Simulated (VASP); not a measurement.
Input of a VASP 6.6.1 run:

File INCAR:

```
  PREC = Accurate
  ENCUT = 500
  EDIFF = 1E-7
  ISMEAR = 0
  SIGMA = 0.1
  LREAL = F
  LASPH = T
  NELM = 200
  ALGO = Normal
  ISIF = 3
  LWAVE = F
  LCHARG = F
  GGA = PE
  IBRION = 2
  NSW = 90
  EDIFFG = -0.04
  GGA_COMPAT = F
  NELMIN = 4
  LMAXMIX = 6
```

KPOINTS

```
Automatic mesh
0
Gamma
  4 4 4
```

POSCAR

```
La
1.0
    0.0000000000      4.9682471700      4.9682471700
    4.9682471700      0.0000000000      4.9682471700
    4.9682471700      4.9682471700      0.0000000000
La
4
Direct
    0.6250000000      0.6250000000      0.6250000000
    0.6250000000      0.6250000000      0.1250000000
    0.6250000000      0.1250000000      0.6250000000
    0.1250000000      0.6250000000      0.6250000000
```

Potentials or basis: VASP PAW PBE potentials, release 64 (La).

Command:

```bash
$ cat potpaw_PBE.64/La/POTCAR > POTCAR
$ mpirun -np 1 vasp_std > vasp.out
```

Estimate the space group after relaxing (to 0.1 Å).

Fd-3m (No. 227).

What does it give for the relaxed volume?

56.52 Å³/atom.

The path:
```tsv
step	energy change (eV)	largest force (eV/Å)	pressure (GPa)	volume (Å³)
1	0.0000	0.0000	-0.88	245.27
2	-0.0470	0.0000	-0.39	233.56
3	-0.0573	0.0000	-0.04	226.09
```

Caveat: the highest band is partly filled, so the run has too few bands.

Run time: the PBE cell relaxation behind this (4 atoms in its input) took 9.6 min of wall time on one MPI rank of Intel Xeon (Emerald Rapids). The host was shared with other jobs, which can slow a run.
